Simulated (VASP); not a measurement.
# SnO (P4/nmm) in VASP: notebook, part 3 of 3

VASP 6.6.1.

### Step 4. Single point, PBEsol (16.50 Å³/atom)

This run uses another cell than the first one, of 16.50 Å³/atom.

File INCAR:

```
SYSTEM = SnO
PREC = Accurate
ENCUT = 520
EDIFF = 1E-6
ISMEAR = 0
SIGMA = 0.15
LREAL = .False.
LASPH = .True.
NELM = 60
ALGO = Normal
ISIF = 2
LWAVE = .False.
LCHARG = .False.
GGA = PS
NBANDS = 28
```

File KPOINTS:

```
regular mesh
0
Gamma
  12 12 10
  0 0 0
```

File POSCAR:

```
SnO
1.0
    3.8298120653      0.0000000000      0.0000000000
    0.0000000000      3.8298120653      0.0000000000
    0.0000000000      0.0000000000      4.5000291768
Sn O
2 2
Direct
    0.0000000000      0.5000000000      0.2425296443
    0.5000000000      0.0000000000      0.7574703557
    0.0000000000      0.0000000000      0.0000000000
    0.5000000000      0.5000000000      0.0000000000
```

Potentials or basis: VASP PAW PBE potentials, release 64 (Sn_d, O).

Command:

```console
$ cat potpaw_PBE.64/Sn_d/POTCAR potpaw_PBE.64/O/POTCAR > POTCAR
$ mpirun -np 1 vasp_std > vasp.out
```

OUTCAR:

```text
SYSTEM = SnO
   PREC = Accurate
   ENCUT = 520
   EDIFF = 1E-6
   ISMEAR = 0
   LREAL = .False.
   LASPH = .True.
   NELM = 60
   ISIF = 2
   GGA = PS

 ion  position               nearest neighbor table
   1  0.000  0.500  0.243-   3 2.20   4 2.20   3 2.20   4 2.20   2 3.48   2 3.48   2 3.48   2 3.48
                             2 3.56   2 3.56   2 3.56   2 3.56
   2  0.500  0.000  0.757-   3 2.20   4 2.20   4 2.20   3 2.20   1 3.48   1 3.48   1 3.48   1 3.48
                             1 3.56   1 3.56   1 3.56   1 3.56
   3  0.000  0.000  0.000-   1 2.20   2 2.20   1 2.20   2 2.20
   4  0.500  0.500  0.000-   1 2.20   2 2.20   2 2.20   1 2.20

  LATTYP: Found a simple tetragonal cell.
 ALAT       =     3.8298120653
 C/A-ratio  =     1.1750000000

  Lattice vectors:

 A1 = (   3.8298120653,   0.0000000000,   0.0000000000)
 A2 = (   0.0000000000,   3.8298120653,   0.0000000000)
 A3 = (   0.0000000000,   0.0000000000,   4.5000291768)

Analysis of symmetry for initial positions (statically):
=====================================================================
 Subroutine PRICEL returns:
 Original cell was already a primitive cell.

 Routine SETGRP: Setting up the symmetry group for a
 simple tetragonal supercell.

 Subroutine GETGRP returns: Found 16 space group operations
 (whereof  8 operations were pure point group operations)
 out of a pool of 16 trial point group operations.

The static configuration has the point symmetry D_2d.
 The point group associated with its full space group is D_4h.

Analysis of symmetry for dynamics (positions and initial velocities):
=====================================================================
 Subroutine PRICEL returns:
 Original cell was already a primitive cell.

 Routine SETGRP: Setting up the symmetry group for a
 simple tetragonal supercell.

 Subroutine GETGRP returns: Found 16 space group operations
 (whereof  8 operations were pure point group operations)
 out of a pool of 16 trial point group operations.

The dynamic configuration has the point symmetry D_2d.
 The point group associated with its full space group is D_4h.

 Subroutine INISYM returns: Found 16 space group operations
 (whereof  8 operations are pure point group operations),
 and found     1 'primitive' translations

----------------------------------------------------------------------------------------

                                     Primitive cell

  volume of cell :      66.0040

  direct lattice vectors                    reciprocal lattice vectors
     3.829812065  0.000000000  0.000000000     0.261109418  0.000000000  0.000000000
     0.000000000  3.829812065  0.000000000     0.000000000  0.261109418  0.000000000
     0.000000000  0.000000000  4.500029177     0.000000000  0.000000000  0.222220781

  length of vectors
     3.829812065  3.829812065  4.500029177     0.261109418  0.261109418  0.222220781

  position of ions in fractional coordinates (direct lattice)
     0.000000000  0.500000000  0.242529644
     0.500000000  0.000000000  0.757470356
     0.000000000  0.000000000  0.000000000
     0.500000000  0.500000000  0.000000000

  ion indices of the primitive-cell ions
   primitive index   ion index
[... 26 lines left out ...]
 Subroutine IBZKPT returns following result:
 ===========================================

 Found    168 irreducible k-points:

 Following reciprocal coordinates:
            Coordinates               Weight
  0.000000  0.000000  0.000000      1.000000
  0.083333  0.000000  0.000000      4.000000
  0.166667  0.000000  0.000000      4.000000
  0.250000  0.000000  0.000000      4.000000
  0.333333  0.000000  0.000000      4.000000
  0.416667  0.000000  0.000000      4.000000
[... 16 lines left out ...]
  0.333333  0.333333  0.000000      4.000000
  0.416667  0.333333  0.000000      8.000000
 [... further k-points ...]
   k-points           NKPTS =    168   k-points in BZ     NKDIM =    168   number of bands    NBANDS=     28
   number of dos      NEDOS =    301   number of ions     NIONS =      4
   total plane-waves  NPLWV =  28224
   dimension x,y,z NGX =    28 NGY =   28 NGZ =   36
   dimension x,y,z NGXF=    56 NGYF=   56 NGZF=   72
   ions per type =               2   2
   NGX,Y,Z   is equivalent  to a cutoff of  12.15, 12.15, 13.30 a.u.
   NGXF,Y,Z  is equivalent  to a cutoff of  24.31, 24.31, 26.60 a.u.
 SYSTEM =  SnO
   PREC   = accura    normal or accurate (medium, high low for compatibility)
   ISTART =      0    job   : 0-new  1-cont  2-samecut
   ICHARG =      2    charge: 1-file 2-atom 10-const
   ISPIN  =      1    spin polarized calculation?
   LNONCOLLINEAR =      F non collinear calculations
   LSORBIT =      F    spin-orbit coupling
   LASPH  =      T    aspherical Exc in radial PAW
   ENCUT  =  520.0 eV  38.22 Ry    6.18 a.u.   7.12  7.12  8.37*2*pi/ulx,y,z
   NELM   =     60;   NELMIN=  2; NELMDL= -5     # of ELM steps
   EDIFF  = 0.1E-05   stopping-criterion for ELM
   LREAL  =      F    real-space projection
   EDIFFG = 0.1E-04   stopping-criterion for IOM
   NSW    =      0    number of steps for IOM
   IBRION =     -1    ionic relax: 0-MD 1-quasi-New 2-CG
   NFREE  =      0    steps in history (QN), initial steepest desc. (CG)
   ISIF   =      2    stress and relaxation
   ISYM   =      2    0-nonsym 1-usesym 2-fastsym
   POTIM  = 0.5000    time-step for ionic-motion
   TEBEG  =    0.0;   TEEND  =   0.0 temperature during run
   PSTRESS=    0.0 pullay stress
   NELECT =      40.0000    total number of electrons
   NUPDOWN=      -1.0000    fix difference up-down
   EMIN   =  10.00;   EMAX   =-10.00  energy-range for DOS
   EFERMI =   0.00;   METHOD = LEGACY
   ISMEAR =     0;   SIGMA  =   0.15  broadening in eV -4-tet -1-fermi 0-gaus
   EFERMI_NEDOS =   21; number of points for ismear=-14 and -15
   IALGO  =     38    algorithm
   IMIX   =      4    mixing-type and parameters
     AMIX     =   0.40;   BMIX     =  1.00
     AMIX_MAG =   1.60;   BMIX_MAG =  1.00
  volume/ion in A,a.u.               =      16.50       111.35
  Fermi-wavevector in a.u.,A,eV,Ry     =   1.385388  2.618004 26.113659  1.919300
  Thomas-Fermi vector in A             =   2.509803
   LORBIT       =      0    0 simple, 1 ext, 2 COOP (PROOUT), +10 PAW based schemes
   GGA     = PS    functional components
   LHFCALC =     F    Hartree Fock is set to
   AEXX    =    0.0000 exact exchange contribution
   IVDW    =     0    specifies the selected vdW correction
   LEPSILON=     F    determine dielectric tensor
   LRPA    =     F    only Hartree local field effects (RPA)
 non-spin polarized calculation
 Gauss-broadening in eV      SIGMA  =   0.15
  energy-cutoff  :      520.00
  volume of cell :       66.00
 maximum number of plane-waves:      1804
   NGX = 15   NGY = 15   NGZ = 17

 number of electron      39.9999980 magnetization

 Free energy of the ion-electron system (eV)
  ---------------------------------------------------
  ext. energy  EPLUGINS =         0.00000000
  ---------------------------------------------------
  free energy    TOTEN  =       -24.15021842 eV

  energy without entropy =      -24.14916101  energy(sigma->0) =      -24.14968972

 E-fermi :   7.7290     XC(G=0): -10.8238

 val. band max:        7.6413671817   @ k =   0.5000   0.5000   0.0000
 cond. band min:       7.8249374107   @ k =   0.5000   0.5000   0.1000
 fundamental gap:      0.1835702290
 Fermi energy:         7.7290200395

 k-point     1 :       0.0000    0.0000    0.0000
  band No.  band energies     occupation
      1     -14.3337      2.00000
      2     -13.8077      2.00000
      3     -13.8077      2.00000
      4     -13.7622      2.00000
      5     -13.7511      2.00000
      6     -13.7378      2.00000
[... 733 lines left out ...]
     27      15.6863      0.00000
     28      16.2596      0.00000

 [... further k-points ...]

------------------------ aborting loop because EDIFF is reached ----------------------------------------

  FORCE on cell =-STRESS in cart. coord.  units (eV):
  Direction    XX          YY          ZZ          XY          YZ          ZX
  --------------------------------------------------------------------------------------
  -------------------------------------------------------------------------------------
  Total        1.0309729      1.0309729      2.3821182      0.0000000      0.0000000      0.0000000
  in kB       25.0257768     25.0257768     57.8234016      0.0000000      0.0000000      0.0000000
  external PRESSURE =      35.9583184 kB  Pullay stress =       0.0000000 kB

 VOLUME and BASIS-vectors are now :
 -----------------------------------------------------------------------------
  energy-cutoff  :      520.00
  volume of cell :       66.00
      direct lattice vectors                 reciprocal lattice vectors
     3.829812065  0.000000000  0.000000000     0.261109418  0.000000000  0.000000000
     0.000000000  3.829812065  0.000000000     0.000000000  0.261109418  0.000000000
     0.000000000  0.000000000  4.500029177     0.000000000  0.000000000  0.222220781

 POSITION                                       TOTAL-FORCE (eV/Angst)
 -----------------------------------------------------------------------------------
      0.00000      1.91491      1.09139        -0.000000      0.000000      0.853183
      1.91491      0.00000      3.40864         0.000000      0.000000     -0.853183
      0.00000      0.00000      0.00000        -0.000000      0.000000      0.000000
      1.91491      1.91491      0.00000         0.000000     -0.000000      0.000000
 -----------------------------------------------------------------------------------
    total drift:                                0.000000      0.000000      0.000000

  FREE ENERGIE OF THE ION-ELECTRON SYSTEM (eV)
  ---------------------------------------------------
  free  energy   TOTEN  =       -24.1502184224 eV

  energy  without entropy=      -24.1491610078  energy(sigma->0) =      -24.14968972
```

OSZICAR:

```text
N       E                     dE             d eps       ncg     rms          rms(c)
DAV:   1     0.415820503407E+03    0.41582E+03   -0.19898E+04  9744   0.224E+03
DAV:   2     0.347727591792E+02   -0.38105E+03   -0.36565E+03  9788   0.544E+02
DAV:   3    -0.244555503984E+02   -0.59228E+02   -0.58041E+02 10736   0.179E+02
DAV:   4    -0.272118137885E+02   -0.27563E+01   -0.27436E+01 11052   0.410E+01
DAV:   5    -0.272747718233E+02   -0.62958E-01   -0.62949E-01 10372   0.670E+00    0.108E+01
DAV:   6    -0.242063086633E+02    0.30685E+01   -0.13553E+01 15248   0.422E+01    0.476E+00
DAV:   7    -0.241836875542E+02    0.22621E-01   -0.16459E+00 10892   0.787E+00    0.240E+00
DAV:   8    -0.241604912736E+02    0.23196E-01   -0.27820E-01 12788   0.354E+00    0.766E-01
DAV:   9    -0.241496114388E+02    0.10880E-01   -0.44911E-02 14736   0.241E+00    0.215E-01
DAV:  10    -0.241503798808E+02   -0.76844E-03   -0.57753E-03 13508   0.743E-01    0.102E-01
DAV:  11    -0.241502060650E+02    0.17382E-03   -0.10217E-03 14524   0.327E-01    0.189E-02
DAV:  12    -0.241502255656E+02   -0.19501E-04   -0.16861E-04  9752   0.740E-02    0.266E-02
DAV:  13    -0.241502181045E+02    0.74611E-05   -0.29136E-05 12284   0.442E-02    0.176E-03
DAV:  14    -0.241502184224E+02   -0.31798E-06   -0.23939E-06  9164   0.954E-03
   1 F= -.24150218E+02 E0= -.24149690E+02  d E =-.105741E-02
```

stdout:

```text
POSCAR found type information on POSCAR SnO
 POSCAR found :  2 types and       4 ions
 scaLAPACK will be used
 -----------------------------------------------------------------------------
|                                                                             |
|                                                                             |
|     You enforced a specific xc type in the INCAR file but a different       |
|     I HOPE YOU KNOW WHAT YOU ARE DOING!                                     |
|                                                                             |
 -----------------------------------------------------------------------------

 LDA part: xc-table for (Slater+PW92), standard interpolation
 POSCAR, INCAR and KPOINTS ok, starting setup
 FFT: planning ... GRIDC
 FFT: planning ... GRID_SOFT
 FFT: planning ... GRID
 WAVECAR not read
 entering main loop
```

Wall time 2.4 min (1 thread of Intel Xeon 6975P-C (Granite Rapids), shared host); peak memory 0.36 GiB.

Results:

```
Free energy            : -24.1502 eV
Pressure               : 3.6 GPa
Largest force          : 0.853 eV/Å
Band gap on the k mesh : 0.08 eV (least direct gap 1.64 eV)
```

Forces on the atoms (eV/Å):
```
Sn   0.000  0.000  0.853
Sn   0.000  0.000 -0.853
O    0.000  0.000  0.000
O    0.000  0.000  0.000
```

Stress tensor (GPa, compression positive):
```
2.50 0.00 0.00
0.00 2.50 0.00
0.00 0.00 5.78
```

Caveat: the cell stands under pressure; the smearing spreads over this small gap; semilocal functionals underestimate gaps, and a narrow one can read as zero; the PAW data sets were made with another functional, which shifts forces and pressure a little; spin-orbit coupling is left out, which moves the levels of the heavy elements. A k mesh can miss the band edges.

### Step 5. Single point, PBEsol (16.50 Å³/atom)

This run uses another cell than the first one, of 16.50 Å³/atom.

File INCAR:

```
SYSTEM = SnO
PREC = Accurate ; ENCUT = 520
EDIFF = 1E-6 ; ISMEAR = 0
SIGMA = 0.15 ; LREAL = .FALSE.
LASPH = .TRUE. ; NELM = 60
ALGO = Normal ; ISIF = 2
LWAVE = .FALSE. ; LCHARG = .TRUE.
GGA = PS ; LELF = .TRUE.
LVHAR = .TRUE. ; NBANDS = 28
```

File KPOINTS:

```
Automatic mesh
0
G
  12 12 10
  0 0 0
```

File POSCAR:

```
SnO
1.0
    3.5323045555      0.0000000000      0.0000000000
    0.0000000000      3.5323045555      0.0000000000
    0.0000000000      0.0000000000      5.2899793022
Sn O
2 2
Direct
    0.0000000000      0.5000000000      0.2425296443
    0.5000000000      0.0000000000      0.7574703557
    0.0000000000      0.0000000000      0.0000000000
    0.5000000000      0.5000000000      0.0000000000
```

Command:

```console
$ cat potpaw_PBE.64/Sn_d/POTCAR potpaw_PBE.64/O/POTCAR > POTCAR
$ mpirun -np 1 vasp_std > vasp.out
```

Run time: 2.4 min. Hardware: 1 thread of Intel Xeon 6975P-C (Granite Rapids), shared host; peak memory 0.36 GiB.

The run converged. Its results:

```
Free energy            : -23.7024 eV
Pressure               : 7.3 GPa
Largest force          : 0.677 eV/Å
Band gap on the k mesh : zero (bands 20 and 21 overlap by 0.65 eV)
```

Forces on the atoms (eV/Å):
```
Sn   0.000  0.000 -0.677
Sn   0.000  0.000  0.677
O    0.000  0.000  0.000
O    0.000  0.000  0.000
```

Stress tensor (GPa, compression positive):
```
13.74  0.00  0.00
 0.00 13.74  0.00
 0.00  0.00 -5.53
```

Levels at points of the mesh, in eV from the Fermi level:
| k point | band 16 | band 17 | band 18 | band 19 | band 20 | band 21 | band 22 | band 23 | band 24 | band 25 |
| --- | --- | --- | --- | --- | --- | --- | --- | --- | --- | --- |
| (0.00, 0.00, 0.00) | -6.37 | -3.74 | -2.57 | -2.57 | 0.25 | 2.91 | 4.20 | 5.04 | 5.04 | 5.45 |
| (0.50, 0.00, 0.00) | -5.59 | -4.67 | -4.67 | -3.36 | -3.36 | 2.53 | 2.53 | 6.55 | 6.55 | 6.70 |
| (0.50, 0.50, 0.00) | -5.90 | -2.22 | -2.22 | -1.89 | -1.89 | -0.39 | -0.39 | 3.61 | 3.61 | 6.04 |
| (0.00, 0.00, 0.50) | -3.76 | -3.76 | -3.61 | -2.59 | -2.59 | 3.05 | 3.33 | 3.33 | 5.00 | 7.45 |
| (0.50, 0.00, 0.50) | -5.64 | -4.66 | -4.66 | -2.31 | -2.31 | 1.61 | 1.61 | 6.20 | 6.20 | 7.16 |
| (0.50, 0.50, 0.50) | -6.23 | -2.75 | -2.75 | -1.89 | -1.89 | 1.75 | 1.75 | 3.02 | 3.02 | 5.75 |

Caveat: the stress differs along the axes, from -6 to 14 GPa; semilocal functionals underestimate gaps, and a narrow one can read as zero; the PAW data sets were made with another functional, which shifts forces and pressure a little; spin-orbit coupling is left out, which moves the levels of the heavy elements.

### Step 6. Summary

| cell | gap on the mesh (eV) | pressure (GPa) | largest force (eV/Å) |
| --- | --- | --- | --- |
| a = 3.700, b = 3.700, c = 4.620 Å, 4 atoms | none | 10.1 | 1.41 |
| a = 3.678, b = 3.678, c = 4.879 Å, 4 atoms | none | 5.6 | 0.42 |
| a = 3.830, b = 3.830, c = 4.500 Å, 4 atoms | 0.08 | 3.6 | 0.85 |
| a = 3.532, b = 3.532, c = 5.290 Å, 4 atoms | none | 7.3 | 0.68 |

Alike in all rows: task single point; level PBEsol; potentials or basis VASP PAW PBE potentials, release 64 (Sn_d, O); no spin polarisation; k mesh 12 × 12 × 10; cutoff (eV) 520; smearing gaussian 0.15 eV.

Caveats: semilocal functionals underestimate gaps, and a narrow one can read as zero; the PAW data sets were made with another functional, which shifts forces and pressure a little; spin-orbit coupling is left out, which moves the levels of the heavy elements; the cell stands under pressure (at least some runs); the stress differs along the axes, from 2 to 8 GPa (at least some runs); the smearing spreads over this small gap (at least some runs); the stress differs along the axes, from -6 to 14 GPa (at least some runs).

Total energies depend on the potentials used, so only differences within one code and one set of settings carry meaning.

The gap in the log of VASP goes by the Fermi energy; the results here count the filled bands.